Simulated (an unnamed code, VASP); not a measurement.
# One calculation of TiHg, two programs

```xyz
2
Lattice="2.9989 0.0000 0.0000 0.0000 2.9989 0.0000 0.0000 0.0000 4.0275" Properties=species:S:1:pos:R:3 pbc="T T T"
Ti    1.4995    1.4995    2.0137
Hg    0.0000    0.0000    0.0000
```

Change from the starting cell: volume scaled by 0.99.

Alike in both runs: task single point; functional LDA; k mesh 14 × 14 × 10; occupations fermi-dirac, width 0.08 eV; no spin polarisation.

|  | VASP | unnamed code |
| --- | --- | --- |
| version | VASP 6.6.1 | unnamed code |
| potentials or method | VASP PAW LDA potentials, release 64 (Ti_sv, Hg), cutoff 520 eV | all-electron LAPW, scalar-relativistic |

```tsv
	VASP	unnamed code	unnamed code less VASP
pressure (GPa)	-4.7	-5.6	-0.90
traceless stress, the component that is largest in VASP (GPa)	0.47	0.50	+0.030
```

LDA's correlation is that of Perdew and Zunger in VASP and of Perdew and Wang (1992) in the unnamed code. The unnamed code ran all-electron here, and VASP with PAW potentials.

Spin-orbit coupling is off throughout.

Time and hardware:

- unnamed code: 40 s of wall time on 1 thread of an Intel Xeon 6975P-C (Granite Rapids), started by `dft run input.yaml --threads 1 --pin off --max-ram 3072MiB --backend cpu --events-out ev --progress --plain --runs-dir out`.

Each time is that of a single run on a shared host, so it is rough. A run may also have computed things that aren't shown. The unnamed code was a development build.
